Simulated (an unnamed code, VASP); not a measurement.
One calculation of NaCl, two programs

The input INCAR:

```
PREC = Accurate ; ENCUT = 500
EDIFF = 1E-6 ; ISMEAR = 0
SIGMA = 0.02 ; LREAL = F
LASPH = T ; NELM = 120
ALGO = Normal ; ISIF = 2
LWAVE = F ; LCHARG = T
GGA = PS ; LELF = T
LVHAR = T ; NBANDS = 14
GGA_COMPAT = F
```

Contents of KPOINTS:

```
regular mesh
0
Gamma
  8 8 8
```

Contents of POSCAR:

```
NaCl
1.0
    0.1132700000      2.8096057150      2.7812598975
    2.8941900875      0.1132700000      2.7812598975
    3.0074600875      2.9228757150      0.0000000000
Na Cl
1 1
Direct
   -0.0105941556     -0.0105941556      0.0105941556
    0.5105941556      0.5105941556      0.4894058444
```

Input for the unnamed code:

```yaml
crystal:
  lattice:
    - [0.11327, 2.809605715, 2.7812598975]
    - [2.8941900875, 0.11327, 2.7812598975]
    - [3.0074600875, 2.922875715, 0.0]
  atoms:
    - { symbol: Na, position: [-0.0105941556, -0.0105941556, 0.0105941556] }
    - { symbol: Cl, position: [0.5105941556, 0.5105941556, 0.4894058444] }
basis:
  ecutwfc: 420
kpoints:
  mp_grid: { grid: [8, 8, 8] }
hamiltonian:
  xc: pbesol
scf:
  occupations: { method: gaussian, width: 0.02 }
output:
  forces: true
  stress: true
  eigenvalues: true
```

Alike in both runs: task single point; functional PBEsol; k mesh 8 × 8 × 8; occupations gaussian, width 0.02 eV; no spin polarisation.

```csv
,VASP,unnamed code
version,VASP 6.6.1,unnamed code
potentials or method,"VASP PAW PBE potentials, release 64 (Na_pv, Cl)","scalar-relativistic, plane waves, PAW"
plane-wave cutoff (eV),500,420
valence electrons in the cell,14,16
```

The unnamed code gave:

| Item | Value |
| --- | --- |
| gap on the k mesh at the Fermi level (eV) | 4.73 |
| least direct gap on the mesh (eV) | 4.73 |
| pressure (GPa) | -0.4 |
| traceless stress, the component that is largest in VASP (GPa) | -0.94 |
| rms of the force components (eV/Å) | 0.118 |

Problem. What did VASP give for the same quantities?

Solution. gap on the k mesh at the Fermi level (eV): 4.73; least direct gap on the mesh (eV): 4.73; pressure (GPa): -0.4; traceless stress, the component that is largest in VASP (GPa): -0.96; rms of the force components (eV/Å): 0.120.

VASP's potentials were made for PBE, not for PBEsol. Atom by atom the forces differ by 0.002 eV/Å (rms over components). VASP's potentials hold 14 valence electrons a cell and the unnamed code's 16, so a difference there can come from the potentials and not from the codes.

How long it took:

|  | unnamed code | VASP |
| --- | --- | --- |
| wall time | 6.5 s | not given |
| run on | 1 thread | 1 core |
| processor | not recorded | Intel Xeon Platinum 8375C (Ice Lake) |
| launch command | `dft run input.yaml --threads 1 --pin off --max-ram 1331MiB --backend cpu --events-out ev --progress --plain --runs-dir out` | `mpirun -np 1 vasp_std > vasp.out` |

Each time is that of a single run on a shared host, so it is rough. A run may also have computed things that aren't shown. The unnamed code was a development build.
